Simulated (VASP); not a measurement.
# PaTe (P4_2/mmc) in VASP: single point with PBE+U

Aim: the single point of PaTe with PBE+U.

All numbers are computed with VASP 6.6.1; they aren't measurements. Logs are shortened: lines on timing, memory, paths and dates and some standing lists are left out, and cuts for length are marked.

### Step 1. The cell of the first run

The structure is tetragonal, space group P4_2/mmc (No. 131). Conventional cell: a = 4.090 Å, b = 4.090 Å, c = 9.579 Å, α = 90.00°, β = 90.00°, γ = 90.00°. Pa (site symmetry mmm) has 4 Te at 3.15 Å and 4 Pa at 4.09 Å within 4.1 Å. Te (site symmetry -4m2) has 4 Pa at 3.15 Å and 4 Te at 4.09 Å within 4.1 Å.

### Step 2. Single point, PBE+U, collinear spin (40.07 Å³/atom)

The input, INCAR:

```
SYSTEM = PaTe
PREC = Accurate
ENCUT = 520
EDIFF = 1E-6
ISMEAR = 0
SIGMA = 0.05
LREAL = .FALSE.
LASPH = .TRUE.
NELM = 150
ALGO = Normal
ISIF = 2
LWAVE = .FALSE.
LCHARG = .TRUE.
ISPIN = 2
MAGMOM = 1.94 1.94 -0.06 -0.06
LORBIT = 11
LMAXMIX = 6
LDAU = .TRUE.
LDAUTYPE = 2
LDAUL = 3 -1
LDAUU = 3 0
LDAUJ = 0 0
LDAUPRINT = 1
GGA = PE
LELF = .TRUE.
LVHAR = .TRUE.
NBANDS = 31
```

The input, KPOINTS:

```
Automatic mesh
0
G
  6 6 4
  0 0 0
```

The input, POSCAR:

```
PaTe
1.0
    4.0903938330      0.0000000000      0.0000000000
    0.0000000000      4.0903938330      0.0000000000
    0.0000000000      0.0000000000      9.5794360041
Pa Te
2 2
Direct
    0.0000000000      0.5000000000      0.0000000000
    0.5000000000      0.0000000000      0.5000000000
    0.0000000000      0.0000000000      0.2500000000
    0.0000000000      0.0000000000      0.7500000000
```

Potentials or basis: VASP PAW PBE potentials, release 64 (Pa, Te).

Launch:

```console
cat potpaw_PBE.64/Pa/POTCAR potpaw_PBE.64/Te/POTCAR > POTCAR
mpirun -np 1 vasp_std > vasp.out
```

OUTCAR:

```text
SYSTEM = PaTe
   PREC = Accurate
   ENCUT = 520
   EDIFF = 1E-6
   ISMEAR = 0
   LREAL = .FALSE.
   LASPH = .TRUE.
   NELM = 150
   ISIF = 2
   ISPIN = 2
   LORBIT = 11
   GGA = PE

 ion  position               nearest neighbor table
   1  0.000  0.500  0.000-   3 3.15   4 3.15   3 3.15   4 3.15
   2  0.500  0.000  0.500-   3 3.15   4 3.15   3 3.15   4 3.15
   3  0.000  0.000  0.250-   1 3.15   2 3.15   1 3.15   2 3.15
   4  0.000  0.000  0.750-   1 3.15   2 3.15   1 3.15   2 3.15

  LATTYP: Found a simple tetragonal cell.
 ALAT       =     4.0903938330
 C/A-ratio  =     2.3419348833

  Lattice vectors:

 A1 = (   4.0903938330,   0.0000000000,   0.0000000000)
 A2 = (   0.0000000000,   4.0903938330,   0.0000000000)
 A3 = (   0.0000000000,   0.0000000000,   9.5794360041)

Analysis of symmetry for initial positions (statically):
=====================================================================
 Subroutine PRICEL returns:
 Original cell was already a primitive cell.

 Routine SETGRP: Setting up the symmetry group for a
 simple tetragonal supercell.

 Subroutine GETGRP returns: Found 16 space group operations
 (whereof  8 operations were pure point group operations)
 out of a pool of 16 trial point group operations.

The static configuration has the point symmetry D_2h.
 The point group associated with its full space group is D_4h.

Analysis of symmetry for dynamics (positions and initial velocities):
=====================================================================
 Subroutine PRICEL returns:
 Original cell was already a primitive cell.

 Routine SETGRP: Setting up the symmetry group for a
 simple tetragonal supercell.

 Subroutine GETGRP returns: Found 16 space group operations
 (whereof  8 operations were pure point group operations)
 out of a pool of 16 trial point group operations.

The dynamic configuration has the point symmetry D_2h.
 The point group associated with its full space group is D_4h.

Analysis of structural, dynamic, and magnetic symmetry:
=====================================================================
 Subroutine PRICEL returns:
 Original cell was already a primitive cell.

 Routine SETGRP: Setting up the symmetry group for a
 simple tetragonal supercell.

 Subroutine GETGRP returns: Found 16 space group operations
 (whereof  8 operations were pure point group operations)
 out of a pool of 16 trial point group operations.

The overall configuration has the point symmetry D_2h.
 The point group associated with its full space group is D_4h.

 Subroutine INISYM returns: Found 16 space group operations
 (whereof  8 operations are pure point group operations),
 and found     1 'primitive' translations

[... 171 lines left out ...]
  o =  0.0153  v =  0.0000 -1.0000 -0.0000 -0.0000  0.0000 -0.0000 -0.0000  0.0000  0.0000  0.0000  0.0000  0.0000  0.0000  0.0000      0.0000  0.0000  0.0000  0.0000  0.0000  0.0000  0.0000  0.0000  0.0000  0.0000  0.0000  0.0000  0.0000  0.0000
  o =  0.0154  v =  0.0000 -0.0000  0.0000  0.9770  0.0000  0.2135  0.0000  0.0000  0.0000  0.0000  0.0000  0.0000  0.0000  0.0000      0.0000  0.0000  0.0000  0.0000  0.0000  0.0000  0.0000  0.0000  0.0000  0.0000  0.0000  0.0000  0.0000  0.0000
  o =  0.0162  v =  0.0000  0.0000  0.0000  0.0000  0.0000  0.0000  0.0000  0.0000  0.0000 -0.0000 -0.0000  0.7887  0.0000 -0.6147      0.0000  0.0000  0.0000  0.0000  0.0000  0.0000  0.0000  0.0000  0.0000  0.0000  0.0000  0.0000  0.0000  0.0000
  o =  0.0220  v =  0.0000  0.0000  0.0000  0.0000  0.0000  0.0000  0.0000  0.0000  0.0000  0.0000  0.2051 -0.0000  0.9787  0.0000      0.0000  0.0000  0.0000  0.0000  0.0000  0.0000  0.0000  0.0000  0.0000  0.0000  0.0000  0.0000  0.0000  0.0000
  o =  0.0304  v =  0.0000  0.0000  0.0000  0.0000  0.9739 -0.0000 -0.2269  0.0000  0.0000  0.0000  0.0000  0.0000  0.0000  0.0000      0.0000  0.0000  0.0000  0.0000  0.0000  0.0000  0.0000  0.0000  0.0000  0.0000  0.0000  0.0000  0.0000  0.0000
  o =  0.0356  v =  0.0000  0.0000  0.0000 -0.2135  0.0000  0.9770  0.0000  0.0000  0.0000  0.0000  0.0000  0.0000  0.0000  0.0000      0.0000  0.0000  0.0000  0.0000  0.0000  0.0000  0.0000  0.0000  0.0000  0.0000  0.0000  0.0000  0.0000  0.0000
  o =  0.0376  v =  0.0000  0.0000  0.0000  0.0000  0.0000  0.0000  0.0000 -0.3232  0.0000  0.9463  0.0000  0.0000  0.0000 -0.0000      0.0000  0.0000  0.0000  0.0000  0.0000  0.0000  0.0000  0.0000  0.0000  0.0000  0.0000  0.0000  0.0000  0.0000
  o =  0.0853  v = -0.6064  0.0000  0.7951  0.0000 -0.0000  0.0000 -0.0000  0.0000  0.0000  0.0000  0.0000  0.0000  0.0000  0.0000      0.0000  0.0000  0.0000  0.0000  0.0000  0.0000  0.0000  0.0000  0.0000  0.0000  0.0000  0.0000  0.0000  0.0000
  o =  0.9340  v = -0.7951  0.0000 -0.6064  0.0000  0.0000  0.0000  0.0000  0.0000  0.0000  0.0000  0.0000  0.0000  0.0000  0.0000      0.0000  0.0000  0.0000  0.0000  0.0000  0.0000  0.0000  0.0000  0.0000  0.0000  0.0000  0.0000  0.0000  0.0000

atom =   2  type =  1  l = 3

 onsite density matrix

spin component  1

  0.0120  0.0000  0.0043  0.0000 -0.0000  0.0000  0.0000
  0.0000  0.0153  0.0000 -0.0000  0.0000  0.0000  0.0000
  0.0043  0.0000  0.0294  0.0000  0.0000  0.0000 -0.0000
  0.0000 -0.0000  0.0000  0.0164  0.0000  0.0042  0.0000
 -0.0000  0.0000  0.0000  0.0000  0.3974  0.0000 -0.4092
  0.0000  0.0000  0.0000  0.0042  0.0000  0.0347  0.0000
  0.0000  0.0000 -0.0000  0.0000 -0.4092  0.0000  0.6219

spin component  2

  0.0074  0.0000  0.0068  0.0000  0.0000  0.0000 -0.0000
  0.0000  0.0092  0.0000 -0.0000  0.0000  0.0000  0.0000
  0.0068  0.0000  0.0108  0.0000 -0.0000  0.0000 -0.0000
  0.0000 -0.0000  0.0000  0.0066  0.0000 -0.0032  0.0000
  0.0000  0.0000 -0.0000  0.0000  0.0341  0.0000  0.0103
  0.0000  0.0000  0.0000 -0.0032  0.0000  0.0213  0.0000
 -0.0000  0.0000 -0.0000  0.0000  0.0103  0.0000  0.0075

 occupancies and eigenvectors

  o =  0.0021  v =  0.0000  0.0000  0.0000  0.0000  0.0000  0.0000  0.0000 -0.7887  0.0000  0.6147 -0.0000  0.0000 -0.0000 -0.0000      0.0000  0.0000  0.0000  0.0000  0.0000  0.0000  0.0000  0.0000  0.0000  0.0000  0.0000  0.0000  0.0000  0.0000
  o =  0.0040  v =  0.0000  0.0000  0.0000  0.0000  0.0000  0.0000  0.0000 -0.0000 -0.0000  0.0000  0.0000 -0.3232  0.0000  0.9463      0.0000  0.0000  0.0000  0.0000  0.0000  0.0000  0.0000  0.0000  0.0000  0.0000  0.0000  0.0000  0.0000  0.0000
  o =  0.0060  v =  0.0000  0.0000  0.0000  0.0000  0.0000  0.0000  0.0000  0.0000  0.0000 -0.0000  0.9787  0.0000  0.2051 -0.0000      0.0000  0.0000  0.0000  0.0000  0.0000  0.0000  0.0000  0.0000  0.0000  0.0000  0.0000  0.0000  0.0000  0.0000
  o =  0.0092  v =  0.0000  0.0000  0.0000  0.0000  0.0000  0.0000  0.0000  0.0000  1.0000 -0.0000 -0.0000  0.0000 -0.0000  0.0000      0.0000  0.0000  0.0000  0.0000  0.0000  0.0000  0.0000  0.0000  0.0000  0.0000  0.0000  0.0000  0.0000  0.0000
  o =  0.0110  v =  0.9739 -0.0000 -0.2269  0.0000  0.0000 -0.0000  0.0000  0.0000  0.0000  0.0000  0.0000  0.0000  0.0000  0.0000      0.0000  0.0000  0.0000  0.0000  0.0000  0.0000  0.0000  0.0000  0.0000  0.0000  0.0000  0.0000  0.0000  0.0000
  o =  0.0153  v =  0.0000  1.0000  0.0000 -0.0000 -0.0000  0.0000 -0.0000  0.0000  0.0000  0.0000  0.0000  0.0000  0.0000  0.0000      0.0000  0.0000  0.0000  0.0000  0.0000  0.0000  0.0000  0.0000  0.0000  0.0000  0.0000  0.0000  0.0000  0.0000
  o =  0.0154  v = -0.0000 -0.0000 -0.0000 -0.9770  0.0000  0.2135  0.0000  0.0000  0.0000  0.0000  0.0000  0.0000  0.0000  0.0000      0.0000  0.0000  0.0000  0.0000  0.0000  0.0000  0.0000  0.0000  0.0000  0.0000  0.0000  0.0000  0.0000  0.0000
  o =  0.0162  v =  0.0000  0.0000  0.0000  0.0000  0.0000  0.0000  0.0000 -0.6147  0.0000 -0.7887  0.0000 -0.0000 -0.0000  0.0000      0.0000  0.0000  0.0000  0.0000  0.0000  0.0000  0.0000  0.0000  0.0000  0.0000  0.0000  0.0000  0.0000  0.0000
  o =  0.0220  v =  0.0000  0.0000  0.0000  0.0000  0.0000  0.0000  0.0000  0.0000 -0.0000  0.0000  0.2051  0.0000 -0.9787 -0.0000      0.0000  0.0000  0.0000  0.0000  0.0000  0.0000  0.0000  0.0000  0.0000  0.0000  0.0000  0.0000  0.0000  0.0000
  o =  0.0304  v = -0.2269  0.0000 -0.9739  0.0000  0.0000 -0.0000  0.0000  0.0000  0.0000  0.0000  0.0000  0.0000  0.0000  0.0000      0.0000  0.0000  0.0000  0.0000  0.0000  0.0000  0.0000  0.0000  0.0000  0.0000  0.0000  0.0000  0.0000  0.0000
  o =  0.0356  v =  0.0000 -0.0000  0.0000 -0.2135  0.0000 -0.9770 -0.0000  0.0000  0.0000  0.0000  0.0000  0.0000  0.0000  0.0000      0.0000  0.0000  0.0000  0.0000  0.0000  0.0000  0.0000  0.0000  0.0000  0.0000  0.0000  0.0000  0.0000  0.0000
  o =  0.0376  v =  0.0000  0.0000  0.0000  0.0000  0.0000  0.0000  0.0000  0.0000  0.0000  0.0000  0.0000 -0.9463 -0.0000 -0.3232      0.0000  0.0000  0.0000  0.0000  0.0000  0.0000  0.0000  0.0000  0.0000  0.0000  0.0000  0.0000  0.0000  0.0000
  o =  0.0853  v =  0.0000 -0.0000 -0.0000 -0.0000 -0.7951 -0.0000 -0.6064  0.0000  0.0000  0.0000  0.0000  0.0000  0.0000  0.0000      0.0000  0.0000  0.0000  0.0000  0.0000  0.0000  0.0000  0.0000  0.0000  0.0000  0.0000  0.0000  0.0000  0.0000
  o =  0.9340  v =  0.0000 -0.0000  0.0000  0.0000 -0.6064 -0.0000  0.7951  0.0000  0.0000  0.0000  0.0000  0.0000  0.0000  0.0000      0.0000  0.0000  0.0000  0.0000  0.0000  0.0000  0.0000  0.0000  0.0000  0.0000  0.0000  0.0000  0.0000  0.0000

 number of electron      37.9999996 magnetization       3.1416303

 Free energy of the ion-electron system (eV)
  ---------------------------------------------------
  ext. energy  EPLUGINS =         0.00000000
  ---------------------------------------------------
  free energy    TOTEN  =       -22.53877026 eV

  energy without entropy =      -22.53235908  energy(sigma->0) =      -22.53556467

 E-fermi :   6.3621     XC(G=0):  -9.0397

 val. band max:        6.3580116574   @ k =   0.1667   0.1667   0.0000
 cond. band min:       6.3646715501   @ k =   0.5000   0.1667   0.5000
 fundamental gap:      0.0066598928
 Fermi energy:         6.3620598244

 spin component 1

 k-point     1 :       0.0000    0.0000    0.0000
  band No.  band energies     occupation
      1     -37.2362      1.00000
      2     -37.2357      1.00000
      3     -13.8615      1.00000
      4     -13.7532      1.00000
      5     -13.3768      1.00000
      6     -13.3768      1.00000
[... 1625 lines left out ...]
     30       8.0586      0.00000
     31       8.1318      0.00000

 [... further k-points ...]

------------------------ aborting loop because EDIFF is reached ----------------------------------------

  FORCE on cell =-STRESS in cart. coord.  units (eV):
  Direction    XX          YY          ZZ          XY          YZ          ZX
  --------------------------------------------------------------------------------------
  -------------------------------------------------------------------------------------
  Total       -3.1546394     -3.1546394     -1.9302490     -0.0000000      0.0000000      0.0000000
  in kB      -31.5348027    -31.5348027    -19.2953977     -0.0000000      0.0000000      0.0000000
  external PRESSURE =     -27.4550011 kB  Pullay stress =       0.0000000 kB

 VOLUME and BASIS-vectors are now :
 -----------------------------------------------------------------------------
  energy-cutoff  :      520.00
  volume of cell :      160.28
      direct lattice vectors                 reciprocal lattice vectors
     4.090393833  0.000000000  0.000000000     0.244475237  0.000000000  0.000000000
     0.000000000  4.090393833  0.000000000     0.000000000  0.244475237  0.000000000
     0.000000000  0.000000000  9.579436004     0.000000000  0.000000000  0.104390279

 POSITION                                       TOTAL-FORCE (eV/Angst)
 -----------------------------------------------------------------------------------
      0.00000      2.04520      0.00000         0.000000      0.000000     -0.000000
      2.04520      0.00000      4.78972         0.000000      0.000000     -0.000000
      0.00000      0.00000      2.39486        -0.000000     -0.000000      0.000000
      0.00000      0.00000      7.18458         0.000000      0.000000      0.000000
 -----------------------------------------------------------------------------------
    total drift:                                0.000000      0.000000      0.000000

  FREE ENERGIE OF THE ION-ELECTRON SYSTEM (eV)
  ---------------------------------------------------
  free  energy   TOTEN  =       -22.5387702601 eV

  energy  without entropy=      -22.5323590797  energy(sigma->0) =      -22.53556467

 total charge

# of ion       s       p       d       f       tot
--------------------------------------------------
    1        2.164   5.813   1.100   1.218  10.295
    2        2.164   5.813   1.100   1.218  10.295
    3        1.351   2.085   0.032   0.000   3.467
    4        1.351   2.085   0.032   0.000   3.467
--------------------------------------------------
tot          7.030  15.795   2.263   2.435  27.524

 magnetization (x)

# of ion       s       p       d       f       tot
--------------------------------------------------
    1        0.025   0.025   0.212   1.027   1.288
    2        0.025   0.025   0.212   1.027   1.288
    3       -0.003  -0.033   0.010   0.000  -0.027
    4       -0.003  -0.033   0.010   0.000  -0.027
--------------------------------------------------
tot          0.044  -0.017   0.444   2.053   2.524
```

Wall time 7.8 min (1 thread of Intel Xeon 6975P-C (Granite Rapids), shared host); peak memory 0.43 GiB.

Results:

```
Free energy                                           : -22.5388 eV
Pressure                                              : -2.7 GPa
Net moment                                            : 3.14 μB per cell
Site moments                                          : Pa +1.29; Te -0.03 μB
Valence electrons inside the program's atomic spheres : Pa 10.29; Te 3.47
```

Levels at points of the mesh, in eV from the Fermi level:
Spin up:
```csv
k point,band 18,band 19,band 20,band 21,band 22,band 23,band 24,band 25
"(0.00, 0.00, 0.00)",-1.46,-1.44,-1.07,-1.07,-0.15,0.37,0.38,0.64
"(0.50, 0.00, 0.00)",-1.09,-1.06,-0.35,0.27,0.39,0.44,0.66,0.70
"(0.50, 0.50, 0.00)",-2.01,-0.97,-0.97,-0.88,0.32,0.52,0.54,0.70
"(0.00, 0.00, 0.50)",-1.57,-1.20,-1.20,-0.65,-0.65,0.41,0.41,0.71
"(0.50, 0.00, 0.50)",-1.10,-0.89,-0.62,0.04,0.25,0.43,0.48,0.69
"(0.50, 0.50, 0.50)",-2.04,-0.45,-0.45,-0.27,-0.27,0.53,0.53,0.62
```
Spin down:
```csv
k point,band 14,band 15,band 16,band 17,band 18,band 19,band 20,band 21
"(0.00, 0.00, 0.00)",-2.41,-1.67,-1.48,-1.48,-1.18,-0.76,0.52,0.85
"(0.50, 0.00, 0.00)",-3.35,-2.02,-1.39,-0.82,0.34,0.87,0.99,1.02
"(0.50, 0.50, 0.00)",-2.95,-2.95,-2.31,-0.61,-0.46,-0.46,0.80,0.88
"(0.00, 0.00, 0.50)",-2.30,-1.66,-1.66,-1.29,-1.29,-0.04,-0.04,0.93
"(0.50, 0.00, 0.50)",-2.51,-2.13,-1.20,-0.82,0.10,0.38,0.97,1.00
"(0.50, 0.50, 0.50)",-3.40,-3.22,-3.22,-0.16,-0.16,0.19,0.19,1.04
```

Eigenvalues of the final occupation matrices:
```tsv
site	spin	trace	eigenvalues
site 1 f	1	1.13	0.01 0.02 0.02 0.03 0.04 0.09 0.93
site 1 f	2	0.10	0.00 0.00 0.01 0.01 0.02 0.02 0.04
site 2 f	1	1.13	0.01 0.02 0.02 0.03 0.04 0.09 0.93
site 2 f	2	0.10	0.00 0.00 0.01 0.01 0.02 0.02 0.04
```

Caveat: spin-orbit coupling is left out, which moves the levels of the heavy elements; the U is typed as a test and isn't derived for this compound.
